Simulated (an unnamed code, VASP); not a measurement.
## One calculation of SiPb, two programs

```xyz
2
Lattice="0.0000 2.9502 2.9502 2.9502 0.0000 2.9502 2.9502 2.9502 0.0000" Properties=species:S:1:pos:R:3 pbc="T T T"
Pb    0.0000    0.0000    0.0000
Si    2.9502    2.9502    2.9502
```

Change from the starting cell: volume scaled by 1.02.

Alike in both runs: task single point; functional PBE; k mesh 13 × 13 × 13; occupations fermi-dirac, width 0.05 eV; no spin polarisation.

|  | VASP | unnamed code |
| --- | --- | --- |
| version | VASP 6.6.1 | unnamed code |
| potentials or method | VASP PAW PBE potentials, release 64 (Pb_d, Si), cutoff 520 eV | all-electron LAPW, scalar-relativistic |

```csv
,VASP,unnamed code,unnamed code less VASP
pressure (GPa),-1.0,-1.0,+0.05
```

The unnamed code ran all-electron here, and VASP with PAW potentials.

Neither program's run includes spin-orbit coupling.

How long it took:

|  | VASP | unnamed code |
| --- | --- | --- |
| wall time | not given | 16 s |
| run on | 1 core | 1 thread |
| processor | Intel Xeon 6975P-C (Granite Rapids) | not recorded |
| launch command | `mpirun -np 1 vasp_std > vasp.out` | `dft run input.yaml --threads 1 --pin off --max-ram 2048MiB --backend cpu --events-out ev --progress --plain --runs-dir out` |

Each run was timed once on a shared host, so it is rough. A time includes anything else that the run computed. The unnamed code was a development build. These times show the scale of the cost.
